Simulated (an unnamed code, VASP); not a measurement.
## Cr in VASP and in the unnamed code

The input INCAR:

```
PREC = Accurate ; ENCUT = 500
EDIFF = 1E-6 ; ISMEAR = -1
SIGMA = 0.05 ; LREAL = F
LASPH = T ; NELM = 200
ALGO = Normal ; ISIF = 2
LWAVE = F ; LCHARG = F
ISPIN = 2 ; MAGMOM = 1.295 -1.295
LORBIT = 11 ; LMAXMIX = 4
GGA = RE ; NBANDS = 23
GGA_COMPAT = F
```

KPOINTS

```
Automatic mesh
0
Gamma
  18 18 18
```

Contents of POSCAR:

```
Cr
1.0
    2.8922324748      0.0000000000      0.0000000000
    0.0000000000      2.8922324748      0.0000000000
    0.0000000000      0.0000000000      2.8938322577
Cr
2
Direct
    0.0000000000      0.0000000000      0.0000000000
    0.5000000000      0.5000000000      0.5000000000
```

Input for the unnamed code:

```yaml
crystal:
  lattice:
    - [2.8922324748, 0.0, 0.0]
    - [0.0, 2.8922324748, 0.0]
    - [0.0, 0.0, 2.8938322577]
  atoms:
    - { symbol: Cr, position: [0.0, 0.0, 0.0], spin: 1.295 }
    - { symbol: Cr, position: [0.5, 0.5, 0.5], spin: -1.295 }
hamiltonian:
  xc: revpbe
  pseudopotentials:
    kind: paw
    paw:
      Cr: "pseudopotentials/Cr.paw"
basis:
  ecutwfc: 420
  fft_grid_basis: typed
kpoints:
  mp_grid: { grid: [18, 18, 18], shift: [0, 0, 0] }
magnetization:
  spin_polarized: true
scf:
  occupations: { method: fermi_dirac, width: 0.05 }
output:
  write_density: true
  write_potential: true
  elf: true
  volumetric_format: npy
```

Alike in both runs: task single point; functional revPBE; k mesh 18 × 18 × 18; occupations fermi-dirac, width 0.05 eV; collinear spin.

|  | VASP | unnamed code |
| --- | --- | --- |
| version | VASP 6.6.1 | unnamed code |
| potentials or method | VASP PAW PBE potentials, release 64 (Cr_pv) | plane waves (420 eV) with PAW, scalar-relativistic |
| plane-wave cutoff (eV) | 500 | 420 |
| valence electrons in the cell | 24 | 28 |

```csv
,VASP,unnamed code,unnamed code less VASP
net moment per atom (μB),0.00,0.00,0.000
size of the moment on the site where the two differ most (μB),1.41,1.30,-0.110
```

VASP's potentials were made for PBE, not for revPBE. Site moments also hang on the region over which each program counts them. With one functional, cell and mesh, what is left measures potentials, basis and numerics. VASP's potentials hold 24 valence electrons a cell and the unnamed code's 28, so a difference there can come from the potentials and not from the codes.

Cost of the runs:

- unnamed code: 16 s of wall time on 2 threads of an Arm Neoverse V2.

Each run was timed once on a shared host, so it is rough. A run may also have computed things that aren't shown. The unnamed code was a development build.
